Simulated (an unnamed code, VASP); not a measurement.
**Al4BSbP2 in VASP and in the unnamed code**

Contents of INCAR:

```
PREC = Accurate
ENCUT = 600
EDIFF = 1E-6
ISMEAR = 0
SIGMA = 0.1
LREAL = False
LASPH = True
NELM = 80
ALGO = Fast
ISIF = 3
LWAVE = False
LCHARG = False
GGA = PE
IBRION = 2
NSW = 100
EDIFFG = -0.01
```

KPOINTS

```
Automatic mesh
0
Gamma
  8 8 8
```

File POSCAR:

```
Al4BSbP2
1.0
   -2.6777595337      2.6777595337      5.8463856542
    2.6777595337     -2.6777595337      5.8463856542
    2.6777595337      2.6777595337     -5.8463856542
Al B Sb P
4 1 1 2
Direct
    0.1684333991      0.1684333991      0.5958789936
    0.8315666009      0.4274455945      0.0000000000
    0.5725544055      0.5725544055      0.4041210064
    0.4274455945      0.8315666009      0.0000000000
    0.5000000000      0.5000000000      0.0000000000
    0.0000000000      0.0000000000      0.0000000000
    0.7500000000      0.2500000000      0.5000000000
    0.2500000000      0.7500000000      0.5000000000
```

Input for the unnamed code:

```yaml
crystal:
  lattice:
    - [-2.6777595337, 2.6777595337, 5.8463856542]
    - [2.6777595337, -2.6777595337, 5.8463856542]
    - [2.6777595337, 2.6777595337, -5.8463856542]
  atoms:
    - { symbol: Al, position: [0.1684333991, 0.1684333991, 0.5958789936] }
    - { symbol: Al, position: [0.8315666009, 0.4274455945, 0.0] }
    - { symbol: Al, position: [0.5725544055, 0.5725544055, 0.4041210064] }
    - { symbol: Al, position: [0.4274455945, 0.8315666009, 0.0] }
    - { symbol: B, position: [0.5, 0.5, 0.0] }
    - { symbol: Sb, position: [0.0, 0.0, 0.0] }
    - { symbol: P, position: [0.75, 0.25, 0.5] }
    - { symbol: P, position: [0.25, 0.75, 0.5] }
basis:
  ecutwfc: 420
kpoints:
  mp_grid: { grid: [8, 8, 8] }
hamiltonian:
  xc: pbe
scf:
  occupations: { method: gaussian, width: 0.1 }
output:
  forces: true
  stress: true
  eigenvalues: true
  write_density: true
  write_potential: true
  elf: true
  volumetric_format: npy
relax:
  adjacent_minimum: "off"
  f_tol: 0.01
  max_steps: 80
  cell: { stress_tol: 0.05 }
```

Change from the starting cell: species swapped into the Mn2InAgTe4 type (I-42m, No. 121).

Alike in both runs: task relaxation of cell and atoms; functional PBE; k mesh 8 × 8 × 8; occupations gaussian, width 0.1 eV; no spin polarisation.

```csv
,VASP,unnamed code
version,VASP 6.6.1,unnamed code
potentials or method,"VASP PAW PBE potentials, release 64 (Al, B, Sb, P)","scalar-relativistic, plane waves, PAW"
plane-wave cutoff (eV),600,420
valence electrons in the cell,30,40
```

```csv
,VASP,unnamed code,unnamed code less VASP
"gap on the k mesh at the Fermi level, each at its own relaxed structure (eV)",none,none,-
relaxed volume (Å³/atom),20.87,20.87,-0.001
relaxed length of the cell vector where the two differ most in proportion (Å),7.005,7.005,-0.0001
```

A gap of «none» marks a metal or a gap that the smearing closes. VASP's potentials hold 30 valence electrons a cell and the unnamed code's 40, so a difference there can come from the potentials and not from the codes.

Spin-orbit coupling is off throughout.

Time and hardware:

|  | VASP | unnamed code |
| --- | --- | --- |
| wall time | not given | 79 s |
| run on | 1 core | 1 thread |
| processor | virtual AMD Turin | Intel Xeon 6975P-C (Granite Rapids) |
| launch command | `mpirun -np 1 vasp_std > vasp.out` | `dft run input.yaml --threads 1 --pin off --max-ram 2560MiB --backend cpu --events-out ev --progress --plain --runs-dir out` |

Each time is that of a single run on a shared host, so it is rough. The unnamed code's time covers its whole relaxation, of 5 steps. The unnamed code was a development build.
